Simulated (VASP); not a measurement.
Input of a VASP 6.6.1 run:

File POSCAR:

```
SnGe3O8
1.0
   -2.9928370000      3.2147360000      3.2648520000
    2.9928370000     -3.2147360000      3.2648520000
    2.9928370000      3.2147360000     -3.2648520000
Sn Ge O
1 3 8
Direct
    0.0000000000      0.5000000000      0.5000000000
    0.0000000000      0.0000000000      0.0000000000
    0.5000000000      0.7525850000      0.2525850000
    0.5000000000      0.2474150000      0.7474150000
    0.6881050000      0.6881050000      0.0000000000
    0.6849590000      0.1849590000      0.5000000000
    0.8014140000      0.7663280000      0.5677420000
    0.8014140000      0.2336720000      0.0350860000
    0.3118950000      0.3118950000      0.0000000000
    0.3150410000      0.8150410000      0.5000000000
    0.1985860000      0.7663280000      0.9649140000
    0.1985860000      0.2336720000      0.4322580000
```

INCAR.step1

```
  PREC = Accurate
  ENCUT = 660
  ISMEAR = 0
  SIGMA = 0.02
  LREAL = False
  LASPH = True
  NELM = 120
  NBANDS = 64
  GGA = PE
  ALGO = Normal
  EDIFF = 1E-5
  LWAVE = True
  LCHARG = False
  GGA_COMPAT = False
```

INCAR.step2

```
  PREC = Accurate
  ENCUT = 660
  EDIFF = 1E-6
  ISMEAR = 0
  SIGMA = 0.02
  LREAL = False
  LASPH = True
  NELM = 120
  ALGO = Normal
  ISIF = 2
  LWAVE = False
  LCHARG = True
  METAGGA = R2SCAN
  LMIXTAU = True
  LELF = True
  LVHAR = True
  NBANDS = 64
  ISTART = 1
  GGA_COMPAT = False
```

KPOINTS

```
regular mesh
0
Gamma
  6 6 6
```

Potentials or basis: VASP PAW PBE potentials, release 64 (Sn_d, Ge_d, O).

Command:

```console
$ cat potpaw_PBE.64/Sn_d/POTCAR potpaw_PBE.64/Ge_d/POTCAR potpaw_PBE.64/O/POTCAR > POTCAR
$ cp INCAR.step1 INCAR
$ mpirun -np 1 vasp_std > vasp.out
$ cp INCAR.step2 INCAR
$ mpirun -np 1 vasp_std > vasp.out
```

**Question.** Estimate the band gap on the k mesh.

**Answer.** 1.54 eV.

**Question.** Predict the pressure.

**Answer.** -9.0 GPa.

Stress tensor (GPa, compression positive):
```
-9.84  0.00  0.00
 0.00 -8.88  0.00
 0.00  0.00 -8.26
```

Caveat: the cell stands under tension; the PAW data sets were made with another functional, which shifts forces and pressure a little; spin-orbit coupling is left out, which moves the levels of the heavy elements.

The r2SCAN single point behind this (12 atoms in its input) took 64 min of wall time on one MPI rank of virtual AMD Turin. The host was shared with other jobs.
